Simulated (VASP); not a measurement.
Here is a VASP 6.6.1 calculation.

INCAR

```
PREC = Accurate
ENCUT = 520
EDIFF = 1E-6
ISMEAR = 0
SIGMA = 0.15
LREAL = False
LASPH = True
NELM = 150
ALGO = Normal
ISIF = 2
LWAVE = False
LCHARG = False
ISPIN = 2
MAGMOM = 1.79 1.79
LORBIT = 11
LMAXMIX = 4
GGA = PS
NBANDS = 20
```

The input KPOINTS:

```
regular mesh
0
Gamma
  21 21 12
```

Contents of POSCAR:

```
Co
1.0
    2.4310000000      0.0000000000      0.0000000000
   -1.2155000000      2.1053077566      0.0000000000
    0.0000000000      0.0000000000      3.9673513066
Co
2
Direct
    0.3333333333      0.6666666667      0.2500000000
    0.6666666667      0.3333333333      0.7500000000
```

Potentials or basis: VASP PAW PBE potentials, release 64 (Co).

Run with:

```bash
$ cat potpaw_PBE.64/Co/POTCAR > POTCAR
$ mpirun -np 1 vasp_std > vasp.out
```

Question: What does it give for the pressure?

Answer: 4.4 GPa.

Question: Predict the net moment.

Answer: 3.10 μB per cell.

Question: What does it give for the site moments?

Answer: Co +1.55 μB.

Stress tensor (GPa, compression positive):
```
5.61 0.00 0.00
0.00 5.61 0.00
0.00 0.00 1.99
```

Caveat: the cell stands under pressure; the PAW data sets were made with another functional, which shifts forces and pressure a little.

Cost: the PBEsol single point behind this (2 atoms in its input) took 3.5 min of wall time on one MPI rank of AMD EPYC (Zen 3). The host was shared, so the time is rough.
